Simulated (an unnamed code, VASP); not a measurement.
## One calculation of HfO2, two programs

```
Hf O
1.0
     0.00000   -2.54881   -2.54881
     0.00000    2.54881   -2.54881
     5.09761    0.00000    0.00000
Hf O
2 4
Direct
  0.89630 0.96152 0.06904
  0.60370 0.53848 0.43096
  0.00713 0.45542 0.77798
  0.49287 0.04458 0.22202
  0.93626 0.42294 0.26676
  0.56374 0.07706 0.73324
```

Alike in both runs: task single point; functional PBE; k mesh 6 × 6 × 4; occupations gaussian, width 0.05 eV; no spin polarisation.

```csv
,VASP,unnamed code
version,VASP 6.6.1,unnamed code
potentials or method,"VASP PAW PBE potentials, release 64 (Hf_pv, O)","scalar-relativistic, plane waves, PAW"
plane-wave cutoff (eV),520,420
valence electrons in the cell,44,76
```

```tsv
	VASP	unnamed code	unnamed code less VASP
gap on the k mesh at the Fermi level (eV)	0.02	0.05	+0.027
least direct gap on the mesh (eV)	0.12	0.14	+0.026
rms of the force components (eV/Å)	12.517	11.948	-0.5688
```

Atom by atom the forces differ by 0.680 eV/Å (rms over components). VASP's potentials hold 44 valence electrons a cell and the unnamed code's 76, so a difference there can come from the potentials and not from the codes.

Spin-orbit coupling is off throughout.

Run times:

- unnamed code: 11 s of wall time on 2 threads of an Arm Neoverse V2, started by `dft run input.yaml --threads 2 --pin off --max-ram 5120MiB --backend cpu --events-out ev --progress --plain --runs-dir out`.

Each time is that of a single run on a host shared with other jobs, which can slow it. A run may also have computed things that aren't shown. The unnamed code was a development build. These times show the scale of the cost.
